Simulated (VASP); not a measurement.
# V in VASP: further runs

V is run at these levels: PBE; tasks: single point.

All numbers are computed with VASP 6.6.1; they aren't measurements. Logs are shortened: lines on timing, memory, paths and dates and some standing lists are left out, and cuts for length are marked.

## (1) The cell of the first run

The cell holds a slab with vacuum, 1 atom: a = 2.300 Å, b = 2.300 Å, c = 16.000 Å, α = 90.00°, β = 90.00°, γ = 90.00°.

## (2) Single point, PBE

INCAR

```
SYSTEM = V
  PREC = Accurate
  ENCUT = 400
  EDIFF = 1E-6
  ISMEAR = -1
  SIGMA = 0.03
  LREAL = .FALSE.
  LASPH = .TRUE.
  NELM = 120
  ALGO = Normal
  ISIF = 2
  LWAVE = .FALSE.
  LCHARG = .FALSE.
  LDIPOL = .TRUE.
  IDIPOL = 3
  DIPOL = 0.5 0.5 0.500
  GGA = PE
  EFIELD = -0.5
  NBANDS = 12
  GGA_COMPAT = .FALSE.
  NELMDL = -8
```

KPOINTS

```
regular mesh
0
G
  18 18 1
  0 0 0
```

POSCAR

```
V
1.0
    2.2995850477      0.0000000000      0.0000000000
    0.0000000000      2.2995850477      0.0000000000
    0.0000000000      0.0000000000     16.0000000000
V
1
Direct
    0.0000000000      0.0000000000      0.5000000000
```

Potentials or basis: VASP PAW PBE potentials, release 64 (V_sv).

Launch:

```
$ cat potpaw_PBE.64/V_sv/POTCAR > POTCAR
$ mpirun -np 1 vasp_std > vasp.out
```

OUTCAR:

```text
SYSTEM = V
   PREC = Accurate
   ENCUT = 400
   EDIFF = 1E-6
   ISMEAR = -1
   LREAL = .FALSE.
   LASPH = .TRUE.
   NELM = 120
   ISIF = 2
   GGA = PE
   NELMDL = -8

 ion  position               nearest neighbor table
   1  0.000  0.000  0.500-

  LATTYP: Found a simple tetragonal cell.
 ALAT       =     2.2995850477
 C/A-ratio  =     6.9577770198

  Lattice vectors:

 A1 = (   2.2995850477,   0.0000000000,   0.0000000000)
 A2 = (   0.0000000000,   2.2995850477,   0.0000000000)
 A3 = (   0.0000000000,   0.0000000000,  16.0000000000)

Analysis of symmetry for initial positions (statically):
=====================================================================
 Subroutine PRICEL returns:
 Original cell was already a primitive cell.

 Routine SETGRP: Setting up the symmetry group for a
 simple tetragonal supercell.

 Subroutine GETGRP returns: Found 16 space group operations
 (whereof 16 operations were pure point group operations)
 out of a pool of 16 trial point group operations.

The static configuration has the point symmetry D_4h.

Analysis of symmetry for dynamics (positions and initial velocities):
=====================================================================
 An external electric field (EFIELD) may reduce the allowed symmetry operations
 Subroutine PRICEL returns:
 Original cell was already a primitive cell.

 Routine SETGRP: Setting up the symmetry group for a
 simple tetragonal supercell.

 Subroutine GETGRP returns: Found  8 space group operations
 (whereof  8 operations were pure point group operations)
 out of a pool of 16 trial point group operations.

The dynamic configuration has the point symmetry C_4v.

 Subroutine INISYM returns: Found  8 space group operations
 (whereof  8 operations are pure point group operations),
 and found     1 'primitive' translations

----------------------------------------------------------------------------------------

                                     Primitive cell

  volume of cell :      84.6095

  direct lattice vectors                    reciprocal lattice vectors
     2.299585048  0.000000000  0.000000000     0.434861064  0.000000000  0.000000000
     0.000000000  2.299585048  0.000000000     0.000000000  0.434861064  0.000000000
     0.000000000  0.000000000 16.000000000     0.000000000  0.000000000  0.062500000

  length of vectors
     2.299585048  2.299585048 16.000000000     0.434861064  0.434861064  0.062500000

  position of ions in fractional coordinates (direct lattice)
     0.000000000  0.000000000  0.500000000

  ion indices of the primitive-cell ions
   primitive index   ion index
                 1           1

----------------------------------------------------------------------------------------

 KPOINTS: regular mesh

Automatic generation of k-mesh.
 Grid dimensions read from file:
 generate k-points for:   18   18    1

 Generating k-lattice:

  Cartesian coordinates                     Fractional coordinates (reciprocal lattice)
     0.024158948  0.000000000  0.000000000     0.055555556  0.000000000  0.000000000
     0.000000000  0.024158948  0.000000000     0.000000000  0.055555556  0.000000000
     0.000000000  0.000000000  0.062500000     0.000000000  0.000000000  1.000000000

  Length of vectors
     0.024158948  0.024158948  0.062500000

  Shift w.r.t. Gamma in fractional coordinates (k-lattice)
     0.000000000  0.000000000  0.000000000

 Subroutine IBZKPT returns following result:
 ===========================================

 Found     55 irreducible k-points:

 Following reciprocal coordinates:
            Coordinates               Weight
  0.000000  0.000000  0.000000      1.000000
  0.055556  0.000000  0.000000      4.000000
  0.111111  0.000000  0.000000      4.000000
  0.166667  0.000000  0.000000      4.000000
  0.222222  0.000000  0.000000      4.000000
  0.277778  0.000000  0.000000      4.000000
[... 16 lines left out ...]
  0.277778  0.111111  0.000000      8.000000
  0.333333  0.111111  0.000000      8.000000
 [... further k-points ...]
   k-points           NKPTS =     55   k-points in BZ     NKDIM =     55   number of bands    NBANDS=     12
   number of dos      NEDOS =    301   number of ions     NIONS =      1
   total plane-waves  NPLWV =  27648
   dimension x,y,z NGX =    16 NGY =   16 NGZ =  108
   dimension x,y,z NGXF=    32 NGYF=   32 NGZF=  216
   ions per type =               1
   NGX,Y,Z   is equivalent  to a cutoff of  11.57, 11.57, 11.22 a.u.
   NGXF,Y,Z  is equivalent  to a cutoff of  23.13, 23.13, 22.44 a.u.
 SYSTEM =  V
   PREC   = accura    normal or accurate (medium, high low for compatibility)
   ISTART =      0    job   : 0-new  1-cont  2-samecut
   ICHARG =      2    charge: 1-file 2-atom 10-const
   ISPIN  =      1    spin polarized calculation?
   LNONCOLLINEAR =      F non collinear calculations
   LSORBIT =      F    spin-orbit coupling
   LASPH  =      T    aspherical Exc in radial PAW
   ENCUT  =  400.0 eV  29.40 Ry    5.42 a.u.   3.75  3.75 26.09*2*pi/ulx,y,z
   NELM   =    120;   NELMIN=  2; NELMDL= -8     # of ELM steps
   EDIFF  = 0.1E-05   stopping-criterion for ELM
   LREAL  =      F    real-space projection
   EDIFFG = 0.1E-04   stopping-criterion for IOM
   NSW    =      0    number of steps for IOM
   IBRION =     -1    ionic relax: 0-MD 1-quasi-New 2-CG
   NFREE  =      0    steps in history (QN), initial steepest desc. (CG)
   ISIF   =      2    stress and relaxation
   ISYM   =      2    0-nonsym 1-usesym 2-fastsym
   POTIM  = 0.5000    time-step for ionic-motion
   TEBEG  =    0.0;   TEEND  =   0.0 temperature during run
   PSTRESS=    0.0 pullay stress
   NELECT =      13.0000    total number of electrons
   NUPDOWN=      -1.0000    fix difference up-down
   EMIN   =  10.00;   EMAX   =-10.00  energy-range for DOS
   EFERMI =   0.00;   METHOD = LEGACY
   ISMEAR =    -1;   SIGMA  =   0.03  broadening in eV -4-tet -1-fermi 0-gaus
   EFERMI_NEDOS =   21; number of points for ismear=-14 and -15
   IALGO  =     38    algorithm
   IMIX   =      4    mixing-type and parameters
     AMIX     =   0.40;   BMIX     =  1.00
     AMIX_MAG =   1.60;   BMIX_MAG =  1.00
  volume/ion in A,a.u.               =      84.61       570.97
  Fermi-wavevector in a.u.,A,eV,Ry     =   0.876832  1.656972 10.460622  0.768834
  Thomas-Fermi vector in A             =   1.996696
   LORBIT       =      0    0 simple, 1 ext, 2 COOP (PROOUT), +10 PAW based schemes
   GGA     = PE    functional components
   LHFCALC =     F    Hartree Fock is set to
   AEXX    =    0.0000 exact exchange contribution
   IVDW    =     0    specifies the selected vdW correction
   LEPSILON=     F    determine dielectric tensor
   LRPA    =     F    only Hartree local field effects (RPA)
 non-spin polarized calculation
  energy-cutoff  :      400.00
  volume of cell :       84.61
 maximum number of plane-waves:      1577
 NGX is ok and might be reduce to    16
   NGX =  7   NGY =  7   NGZ = 53

 number of electron      12.9999992 magnetization

 dipolmoment           0.000000      0.000000     -0.059498 electrons x Angstroem

 Free energy of the ion-electron system (eV)
  ---------------------------------------------------
  ext. energy  EPLUGINS =         0.00000000
  ---------------------------------------------------
  free energy    TOTEN  =        -6.83241790 eV

  energy without entropy =       -6.82493968  energy(sigma->0) =       -6.82867879

 E-fermi :  -2.4623     XC(G=0):  -3.2432

 val. band max:       -2.4649282407   @ k =   0.4444   0.1667   0.0000
 cond. band min:      -2.4601972398   @ k =   0.2222   0.0556   0.0000
 fundamental gap:      0.0047310010
 Fermi energy:        -2.4623244538

 k-point     1 :       0.0000    0.0000    0.0000
  band No.  band energies     occupation
      1     -66.4182      2.00000
      2     -40.2502      2.00000
      3     -39.2918      2.00000
      4     -39.2918      2.00000
      5      -6.8561      2.00000
      6      -4.8362      2.00000
      7      -3.4651      2.00000
      8      -2.1958      0.00028
      9       0.4741      0.00000
     10       0.4741      0.00000
     11       0.8804      0.00000
     12       1.8414      0.00000

 k-point     2 :       0.0556    0.0000    0.0000
  band No.  band energies     occupation
      1     -66.4092      2.00000
      2     -40.2437      2.00000
      3     -39.3460      2.00000
      4     -39.2870      2.00000
      5      -6.7395      2.00000
      6      -4.7549      2.00000
      7      -3.4084      2.00000
      8      -2.2286      0.00083
      9       0.4320      0.00000
     10       0.4857      0.00000
     11       0.9914      0.00000
     12       1.7570      0.00000

 k-point     3 :       0.1111    0.0000    0.0000
  band No.  band energies     occupation
      1     -66.3831      2.00000
      2     -40.2247      2.00000
      3     -39.5010      2.00000
      4     -39.2735      2.00000
      5      -6.4122      2.00000
      6      -4.5092      2.00000
      7      -3.2361      2.00000
      8      -2.3531      0.05107
      9       0.4175      0.00000
     10       0.5193      0.00000
     11       1.2807      0.00000
     12       1.5193      0.00000

 k-point     4 :       0.1667    0.0000    0.0000
  band No.  band energies     occupation
      1     -66.3430      2.00000
      2     -40.1958      2.00000
      3     -39.7349      2.00000
      4     -39.2528      2.00000
      5      -5.9395      2.00000
      6      -4.0977      2.00000
      7      -2.9418      2.00000
      8      -2.6058      1.98340
      9       0.5710      0.00000
     10       0.5759      0.00000
     11       1.1700      0.00000
     12       1.7295      0.00000

 k-point     5 :       0.2222    0.0000    0.0000
  band No.  band energies     occupation
      1     -66.2933      2.00000
      2     -40.1599      2.00000
      3     -40.0161      2.00000
      4     -39.2272      2.00000
      5      -5.4126      2.00000
      6      -3.5365      2.00000
      7      -2.9837      2.00000
      8      -2.4937      1.47964
      9       0.6351      0.00000
     10       0.7633      0.00000
     11       0.9671      0.00000
     12       2.3424      0.00000
[... 228 lines left out ...]
      1     -66.3085      2.00000
      2     -40.1709      2.00000
      3     -39.7141      2.00000
      4     -39.4574      2.00000
      5      -5.4679      2.00000
      6      -3.8071      2.00000
      7      -2.7698      1.99993
      8      -2.5950      1.97626
      9      -0.1162      0.00000
     10       0.8183      0.00000
     11       1.1478      0.00000
     12       2.1209      0.00000

 k-point    22 :       0.2222    0.1111    0.0000
  band No.  band energies     occupation
      1     -66.2591      2.00000
      2     -40.1355      2.00000
      3     -39.9928      2.00000
      4     -39.4299      2.00000
      5      -4.9337      2.00000
      6      -3.2860      2.00000
      7      -2.9064      2.00000
      8      -2.3581      0.06020
      9      -0.1423      0.00000
     10       0.4486      0.00000
     11       1.5891      0.00000
     12       2.7276      0.00000

 k-point    23 :       0.2778    0.1111    0.0000
  band No.  band energies     occupation
      1     -66.2062      2.00000
      2     -40.2836      2.00000
      3     -40.0977      2.00000
      4     -39.4003      2.00000
      5      -4.4301      2.00000
      6      -3.2758      2.00000
      7      -2.7364      1.99978
      8      -1.8471      0.00000
      9      -0.0721      0.00000
     10       0.1942      0.00000
     11       2.1932      0.00000
     12       3.5022      0.00000

 k-point    24 :       0.3333    0.1111    0.0000
  band No.  band energies     occupation
      1     -66.1558      2.00000
      2     -40.5514      2.00000
      3     -40.0620      2.00000
      4     -39.3723      2.00000
      5      -3.9921      2.00000
      6      -3.6399      2.00000
      7      -2.3020      0.00952
      8      -1.3971      0.00000
      9       0.0340      0.00000
     10       0.3026      0.00000
     11       2.9700      0.00000
     12       4.4462      0.00000

 [... further k-points ...]

------------------------ aborting loop because EDIFF is reached ----------------------------------------

 vacuum level on the upper side and lower side of the slab       (xc-potential included)         2.869        -2.874

  FORCE on cell =-STRESS in cart. coord.  units (eV):
  Direction    XX          YY          ZZ          XY          YZ          ZX
  --------------------------------------------------------------------------------------
  -------------------------------------------------------------------------------------
  Total       -0.1130047     -0.1130047     -0.1653522      0.0000000      0.0000000      0.0000000
  in kB       -2.1398744     -2.1398744     -3.1311343      0.0000000      0.0000000      0.0000000
  external PRESSURE =      -2.4702944 kB  Pullay stress =       0.0000000 kB

 VOLUME and BASIS-vectors are now :
 -----------------------------------------------------------------------------
  energy-cutoff  :      400.00
  volume of cell :       84.61
      direct lattice vectors                 reciprocal lattice vectors
     2.299585048  0.000000000  0.000000000     0.434861064  0.000000000  0.000000000
     0.000000000  2.299585048  0.000000000     0.000000000  0.434861064  0.000000000
     0.000000000  0.000000000 16.000000000     0.000000000  0.000000000  0.062500000

 POSITION                                       TOTAL-FORCE (eV/Angst)
 -----------------------------------------------------------------------------------
      0.00000      0.00000      8.00000         0.000000      0.000000      0.000005
 -----------------------------------------------------------------------------------
    total drift:                               -0.000000     -0.000000      0.000005

  FREE ENERGIE OF THE ION-ELECTRON SYSTEM (eV)
  ---------------------------------------------------
  free  energy   TOTEN  =        -6.8324178999 eV

  energy  without entropy=       -6.8249396817  energy(sigma->0) =       -6.82867879

 vacuum level on the upper side and lower side of the slab         5.293        -0.400
```

It took 50 s on 1 thread of Intel Xeon 8481C, shared host; peak memory 0.18 GiB.

What came out:

```yaml
Free_energy: -6.8324 eV
Band_gap_on_the_k_mesh: zero (an odd number of electrons rules out a gap without spin polarisation)
```

## (3) Single point, PBE (plane stretched by 1.06)

INCAR

```
SYSTEM = V
ALGO = Normal
DIPOL = 0.5 0.5 0.500
EDIFF = 1E-6
ENCUT = 400
GGA = PE
GGA_COMPAT = .False.
IDIPOL = 3
ISIF = 2
ISMEAR = -1
LASPH = .True.
LCHARG = .False.
LDIPOL = .True.
LREAL = .False.
LWAVE = .False.
NBANDS = 12
NELM = 120
NELMDL = -8
PREC = Accurate
SIGMA = 0.03
```

KPOINTS

```
k-points
0
Gamma
  17 17 1
  0 0 0
```

POSCAR

```
V
1.0
    2.4375601505      0.0000000000      0.0000000000
    0.0000000000      2.4375601505      0.0000000000
    0.0000000000      0.0000000000     16.0000000000
V
1
Direct
    0.0000000000      0.0000000000      0.5000000000
```

Potentials or basis: VASP PAW PBE potentials, release 64 (V_sv).

Launch:

```
$ cat potpaw_PBE.64/V_sv/POTCAR > POTCAR
$ mpirun -np 1 vasp_std > vasp.out
```

Wall time 41 s (1 thread of Intel Xeon 8481C, shared host); peak memory 0.18 GiB.

It converged, with:

```yaml
Free_energy: -6.6921 eV
Band_gap_on_the_k_mesh: zero (an odd number of electrons rules out a gap without spin polarisation)
```

Levels at points of the mesh, in eV from the Fermi level:
| k point | band 4 | band 5 | band 6 | band 7 | band 8 | band 9 |
| --- | --- | --- | --- | --- | --- | --- |
| (0.00, 0.00, 0.00) | -37.25 | -4.32 | -1.91 | -0.74 | 0.33 | 2.33 |

Caveat: the cell differs from its parent crystal (plane stretched by 1.06).

The gap in the log of VASP goes by the Fermi energy; the results here count the filled bands.